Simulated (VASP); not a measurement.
Here is a VASP 6.6.1 calculation.

File INCAR:

```
SYSTEM = MnS
ALGO = Normal
EDIFF = 1E-6
ENCUT = 500
GGA = PS
GGA_COMPAT = .False.
ISIF = 2
ISMEAR = 1
ISPIN = 2
LASPH = .True.
LCHARG = .False.
LDAU = .True.
LDAUJ = 0 0
LDAUL = 2 -1
LDAUPRINT = 1
LDAUTYPE = 2
LDAUU = 3.5 0
LMAXMIX = 4
LORBIT = 11
LREAL = .False.
LWAVE = .False.
MAGMOM = 5.2 0
NBANDS = 20
NELM = 200
PREC = Accurate
SIGMA = 0.1
```

KPOINTS

```
k-points
0
Gamma
  8 8 8
  0 0 0
```

Contents of POSCAR:

```
MnS
1.0
    0.0000000000      2.7812074875      2.7812074875
    2.7812074875      0.0000000000      2.7812074875
    2.7812074875      2.7812074875      0.0000000000
Mn S
1 1
Direct
    0.0000000000      0.0000000000      0.0000000000
    0.2500000000      0.2500000000      0.2500000000
```

Potentials or basis: VASP PAW PBE potentials, release 64 (Mn_pv, S).

Command:

```console
$ cat potpaw_PBE.64/Mn_pv/POTCAR potpaw_PBE.64/S/POTCAR > POTCAR
$ mpirun -np 1 vasp_std > vasp.out
```

(1) Estimate the net moment.

(2) Estimate the pressure.

Answers

(1) 5.00 μB per cell.

(2) 3.5 GPa.

Caveat: the cell stands under pressure; the PAW data sets were made with another functional, which shifts forces and pressure a little; a cell with one magnetic atom can't hold antiferromagnetic order, which such compounds often take.

Time and hardware: the PBEsol+U single point behind this (2 atoms in its input) took 84 s (wall time) on one MPI rank of Intel Xeon (Emerald Rapids). The host was shared with other jobs, which can slow a run.
